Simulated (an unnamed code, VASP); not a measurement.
# N in VASP and in the unnamed code

```
CELL_PARAMETERS angstrom
-1.27053 1.27053 1.27053
1.27053 -1.27053 1.27053
1.27053 1.27053 -1.27053
ATOMIC_POSITIONS crystal
N 0.00000 0.00000 0.00000
```

Alike in both runs: task single point; functional PBE; k mesh 10 × 10 × 10; occupations gaussian, width 0.1 eV; no spin polarisation.

```csv
,VASP,unnamed code
version,VASP 6.6.1,unnamed code
potentials or method,"VASP PAW PBE potentials, release 64 (N)","scalar-relativistic, plane waves, PAW"
plane-wave cutoff (eV),600,420
valence electrons in the cell,5,5
```

The unnamed code gave:

| Item | Value |
| --- | --- |
| gap on the k mesh at the Fermi level (eV) | none |
| pressure (GPa) | -17.7 |

Q: What did VASP give for the same quantities?

A: gap on the k mesh at the Fermi level (eV): none; pressure (GPa): -18.1.

A gap of «none» marks a metal or a gap that the smearing closes.

How long it took:

|  | VASP | unnamed code |
| --- | --- | --- |
| wall time | not given | 0.84 s |
| run on | 1 core | 1 thread |
| processor | Intel Xeon Platinum 8559C (Emerald Rapids) | not recorded |
| launch command | `mpirun -np 1 vasp_std > vasp.out` | `dft run input.yaml --threads 1 --pin off --max-ram 1331MiB --backend cpu --events-out ev --progress --plain --runs-dir out` |

Each run was timed once on a shared host, so it is rough. A run may also have computed things that aren't shown. The unnamed code was a development build.
